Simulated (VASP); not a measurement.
Runs of VASP 6.6.1 on TiSe. The structure is that of space group Pm-3m (No. 221), or close to it. The cells are those of the table. 

```tsv
task	level	cell	k mesh	grid for exact exchange (PRECFOCK)	share of exact exchange	screening parameter	gap on the mesh (eV)	pressure (GPa)	relaxed volume (Å³/atom)
single point	PBE	a = 3.203 Å, 2 atoms	8 × 8 × 8	-	-	-	none	(a)	-
relaxation of cell and atoms	B3LYP	relaxed from a = 3.204 Å, 2 atoms	4 × 4 × 4	Normal	0.2	-	none	-0.1	17.05
relaxation of cell and atoms	PBE+D3(BJ)	relaxed from a = 3.204 Å, 2 atoms	8 × 8 × 8	-	-	-	none	0.0	15.65
relaxation of cell and atoms	HSE06	relaxed from a = 3.204 Å, 2 atoms	4 × 4 × 4	Normal	0.25	0.2079 1/Å	none	0.0	16.14
```

Alike in all rows: potentials or basis VASP PAW PBE potentials, release 64 (Ti_sv, Se); no spin polarisation; cutoff (eV) 500; smearing fermi-dirac 0.05 eV.

Fill in the values left out.

(a) 0.2.

Caveats: some runs use coarse meshes; the PAW data sets were made with another functional, which shifts forces and pressure a little (at least some runs).

A k mesh can miss the band edges, and the runs leave out spin-orbit coupling on Se.

A gap of «none» marks levels without a gap at the run's occupations.

Wall time of the runs with 2 atoms in the input: PBE single point, 22 s; PBE+D3(BJ) cell relaxation, 30 s; HSE06 cell relaxation, 15 min; B3LYP cell relaxation, 32 min. They ran on one MPI rank of various AMD EPYC and Intel Xeon processors. Launch command: `mpirun -np 1 vasp_std > vasp.out`. Each time covers all that its run computed. The hosts were shared with other jobs.
